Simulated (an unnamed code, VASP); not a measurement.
**Two plane-wave programs on BeCd2Te3**

The input INCAR:

```
SYSTEM = BeCd2Te3
PREC = Accurate ; ENCUT = 600
EDIFF = 1E-7 ; ISMEAR = 0
SIGMA = 0.1 ; LREAL = .False.
LASPH = .True. ; NELM = 120
ALGO = Normal ; ISIF = 3
LWAVE = .False. ; LCHARG = .False.
GGA = PE ; IBRION = 2
NSW = 90 ; EDIFFG = -0.04
GGA_COMPAT = .False. ; NELMIN = 4
```

KPOINTS

```
regular mesh
0
Gamma
  6 6 2
  0 0 0
```

File POSCAR:

```
BeCd2Te3
1.0
    4.8797618700      0.0000000000      0.0000000000
   -2.4398809400      4.2259977500      0.0000000000
    0.0000000000      0.0000000000      8.4126257600
Be Cd Te
1 2 3
Direct
    0.0000000000      0.0000000000      0.0000000000
    0.0000000000      0.0000000000      0.7689085500
    0.0000000000      0.0000000000      0.2310914500
    0.3333333300      0.6666666700      0.0000000000
    0.6666666700      0.3333333300      0.0000000000
    0.0000000000      0.0000000000      0.5000000000
```

Input for the unnamed code:

```yaml
crystal:
  lattice:
    - [4.87976187, 0.0, 0.0]
    - [-2.43988094, 4.22599775, 0.0]
    - [0.0, 0.0, 8.41262576]
  atoms:
    - { symbol: Be, position: [0.0, 0.0, 0.0] }
    - { symbol: Cd, position: [0.0, 0.0, 0.76890855] }
    - { symbol: Cd, position: [0.0, 0.0, 0.23109145] }
    - { symbol: Te, position: [0.33333333, 0.66666667, 0.0] }
    - { symbol: Te, position: [0.66666667, 0.33333333, 0.0] }
    - { symbol: Te, position: [0.0, 0.0, 0.5] }
basis:
  ecutwfc: 420
kpoints:
  mp_grid: { grid: [6, 6, 2] }
hamiltonian:
  xc: pbe
scf:
  occupations: { method: gaussian, width: 0.1 }
  lower_state_search: "off"
output:
  forces: true
  stress: true
  eigenvalues: true
relax:
  adjacent_minimum: "off"
  f_tol: 0.04
  max_steps: 70
  cell: { stress_tol: 0.4 }
```

Alike in both runs: task relaxation of cell and atoms; functional PBE; k mesh 6 × 6 × 2; occupations gaussian, width 0.1 eV; no spin polarisation.

|  | VASP | unnamed code |
| --- | --- | --- |
| version | VASP 6.6.1 | unnamed code |
| potentials or method | VASP PAW PBE potentials, release 64 (Be, Cd, Te), cutoff 600 eV | scalar-relativistic, plane waves, PAW |
| valence electrons in the cell | 44 | 90 |

```tsv
	VASP	unnamed code	unnamed code less VASP
gap on the k mesh at the Fermi level, each at its own relaxed structure (eV)	none	none	-
relaxed volume (Å³/atom)	40.04	39.75	-0.285
relaxed cell length with the largest relative difference (Å)	10.107	10.063	-0.0439
```

A gap of «none» marks a metal or a gap that the smearing closes. VASP's potentials hold 44 valence electrons a cell and the unnamed code's 90, so a difference there can come from the potentials and not from the codes.

The k mesh is coarse, so the values compare programs but aren't converged. Spin-orbit coupling is off throughout. Noted on VASP's run: the volume moved by over 15 %.

Run times:

- unnamed code: 180 s of wall time on 1 thread of an Intel Xeon at 2.5 GHz (Skylake/Cascade Lake), started by `dft run input.yaml --threads 1 --pin off --max-ram 2560MiB --backend cpu --events-out ev --progress --plain --runs-dir out`.

Each time is that of a single run on a host shared with other jobs, which can slow it. The unnamed code's time covers its whole relaxation, of 10 steps. The unnamed code was a development build.
